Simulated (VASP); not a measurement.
Set up this calculation in VASP 6.6.1, as the native input.

```yaml
Task: single point
Functional: r2SCAN
Dispersion: D4
Potentials_or_basis: VASP PAW PBE potentials, release 64 (Sn_d, O)
Cutoff: 520 eV
k_mesh: 7 × 7 × 6
Occupations: fermi-dirac, width 0.05 eV
Spin: no spin polarisation
Dipole_correction: no
Further_INCAR_settings: ALGO = Normal; EDIFF = 1e-06; NBANDS = 28
```

Crystal: SnO.

```
Sn O
1.0
     3.73584    0.00000    0.00000
     0.00000    3.73584    0.00000
     0.00000    0.00000    4.78715
Sn O
2 2
Direct
  0.50000 0.00000 0.76463
  0.00000 0.50000 0.23537
  0.00000 0.00000 0.00000
  0.50000 0.50000 0.00000
```

These files were run (other wordings do the same):

POSCAR

```
SnO
1.0
    3.7358428604      0.0000000000      0.0000000000
    0.0000000000      3.7358428604      0.0000000000
    0.0000000000      0.0000000000      4.7871523832
Sn O
2 2
Direct
    0.5000000000      0.0000000000      0.7646261400
    0.0000000000      0.5000000000      0.2353738600
    0.0000000000      0.0000000000      0.0000000000
    0.5000000000      0.5000000000      0.0000000000
```

INCAR.step1

```
SYSTEM = SnO
ALGO = Normal
EDIFF = 1E-4
ENCUT = 520
GGA = PE
ISMEAR = -1
LASPH = .True.
LCHARG = .False.
LREAL = .False.
LWAVE = .True.
NBANDS = 28
NELM = 100
PREC = Accurate
SIGMA = 0.05
```

INCAR.step2

```
SYSTEM = SnO
ALGO = Normal
EDIFF = 1E-6
ENCUT = 520
ISIF = 2
ISMEAR = -1
ISTART = 1
IVDW = 13
LASPH = .True.
LCHARG = .True.
LELF = .True.
LMIXTAU = .True.
LREAL = .False.
LVHAR = .True.
LWAVE = .False.
METAGGA = R2SCAN
NBANDS = 28
NELM = 100
PREC = Accurate
SIGMA = 0.05
VDW_A1 = 0.51559235
VDW_A2 = 5.77342911
VDW_S6 = 1.0
VDW_S8 = 0.6018749
```

KPOINTS

```
k-points
0
Gamma
  7 7 6
  0 0 0
```

Potentials or basis: VASP PAW PBE potentials, release 64 (Sn_d, O).

The run is started by

```bash
$ cat potpaw_PBE.64/Sn_d/POTCAR potpaw_PBE.64/O/POTCAR > POTCAR
$ cp INCAR.step1 INCAR
$ mpirun -np 1 vasp_std > vasp.out
$ cp INCAR.step2 INCAR
$ mpirun -np 1 vasp_std > vasp.out
```

Results of the run:

* Pressure: 6.2 GPa
* Largest force: 0.977 eV/Å
* Band gap on the k mesh: 0.24 eV (least direct gap 2.33 eV)
* Dispersion energy per atom: -0.101 eV

Caveat: the cell stands under pressure; semilocal functionals underestimate gaps, and a narrow one can read as zero; the PAW data sets were made with another functional, which shifts forces and pressure a little; spin-orbit coupling is left out, which moves the levels of the heavy elements.

Wall time 110 s on 1 thread of Intel(R) Xeon(R) 6975P-C (Granite Rapids), with other jobs on the host, peak memory 0.21 GiB.
